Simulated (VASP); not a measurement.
A run of VASP 6.6.1 is set up as follows.

POSCAR

```
NaF
1.0
    0.0000000000      2.2972417931      2.2972417931
    2.2972417931      0.0000000000      2.2972417931
    2.2972417931      2.2972417931      0.0000000000
Na F
1 1
Direct
    0.0000000000      0.0000000000      0.0000000000
    0.5000000000      0.5000000000      0.5000000000
```

INCAR.step1

```
PREC = Accurate ; ENCUT = 520
EDIFF = 1E-5 ; ISMEAR = 0
SIGMA = 0.01 ; LREAL = False
LASPH = True ; NELM = 120
ALGO = Normal ; ISIF = 2
LWAVE = True ; NBANDS = 14
GGA = PE ; GGA_COMPAT = False
```

File INCAR.step2:

```
PREC = Accurate ; ENCUT = 520
EDIFF = 1E-6 ; ISMEAR = 0
SIGMA = 0.01 ; LREAL = False
LASPH = True ; NELM = 120
ALGO = Normal ; ISIF = 2
LWAVE = False ; LCHARG = True
GGA = PE ; LHFCALC = True
AEXX = 0.35 ; HFSCREEN = 0.5
PRECFOCK = Normal ; LELF = True
LVHAR = True ; NBANDS = 14
ISTART = 1 ; GGA_COMPAT = False
```

The input KPOINTS:

```
regular mesh
0
Gamma
  4 4 4
```

Potentials or basis: VASP PAW PBE potentials, release 64 (Na_pv, F).

Command:

```sh
$ cat potpaw_PBE.64/Na_pv/POTCAR potpaw_PBE.64/F/POTCAR > POTCAR
$ cp INCAR.step1 INCAR
$ mpirun -np 1 vasp_std > vasp.out
$ cp INCAR.step2 INCAR
$ mpirun -np 1 vasp_std > vasp.out
```

Predict the pressure.

1.1 GPa.

Estimate the band gap on the k mesh.

8.40 eV.

Caveat: the k points lie up to 0.59 Å⁻¹ apart; the PAW data sets were made with another functional, which shifts forces and pressure a little.

The VASP run behind this (2 atoms in its input) took 2.4 min of wall time on one MPI rank of Intel Xeon 8481C. The host was shared, so the time is rough.
